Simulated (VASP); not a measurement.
Runs of VASP 6.6.1 on MgB2. The structure is that of space group P6/mmm (No. 191), or close to it. The cells are those of the table. 

```tsv
task	level	cell	k mesh	cutoff (eV)	grid for exact exchange (PRECFOCK)	share of exact exchange	screening parameter	gap on the mesh (eV)	pressure (GPa)
electric field gradients	PBEsol	a = 3.085, b = 3.085, c = 3.523 Å, angles 90.0, 90.0, 120.0°, 3 atoms	12 × 12 × 9	520	-	-	-	none	-3.2
single point	PBEsol	a = 3.066, b = 3.066, c = 3.489 Å, angles 90.0, 90.0, 120.0°, 3 atoms	12 × 12 × 9	600	-	-	-	none	0.0
electric field gradients	PBEsol	a = 3.085, b = 3.085, c = 3.523 Å, angles 90.0, 90.0, 120.0°, 3 atoms	10 × 10 × 8	520	-	-	-	none	(a)
single point	PBEsol	a = 3.064, b = 3.064, c = 3.499 Å, angles 90.0, 90.0, 120.0°, 3 atoms	12 × 12 × 9	600	-	-	-	none	-0.1
relaxation of cell and atoms	PBEsol	relaxed from a = 3.085, b = 3.085, c = 3.523 Å, angles 90.0, 90.0, 120.0°, 3 atoms	12 × 12 × 9	600	-	-	-	none	0.0
electric field gradients	HSE06	a = 3.085, b = 3.085, c = 3.523 Å, angles 90.0, 90.0, 120.0°, 3 atoms	6 × 6 × 4	520	Normal	0.25	0.2079 1/Å	none	-2.9
```

Alike in all rows: potentials or basis VASP PAW PBE potentials, release 64 (Mg, B); no spin polarisation; smearing fermi-dirac 0.05 eV.

Task: Estimate the missing entries.

Result: (a) -3.0.

Caveats: some runs use coarse meshes; the PAW data sets were made with another functional, which shifts forces and pressure a little; the cell stands under tension (at least some runs).

A gap of «none» marks levels without a gap at the run's occupations.

Run times: 6 timed runs behind this (inputs of 3 atoms) needed 34 s to 16 min of wall time each (median 36 s), on one MPI rank of AMD EPYC (Zen 3) or Intel Xeon 8481C. Among them: PBEsol single point (2 runs), 36 s each; PBEsol cell relaxation, 66 s. Launch command: `mpirun -np 1 vasp_std > vasp.out`. This isn't a like-for-like benchmark. The hosts were shared with other jobs, which can slow a run.
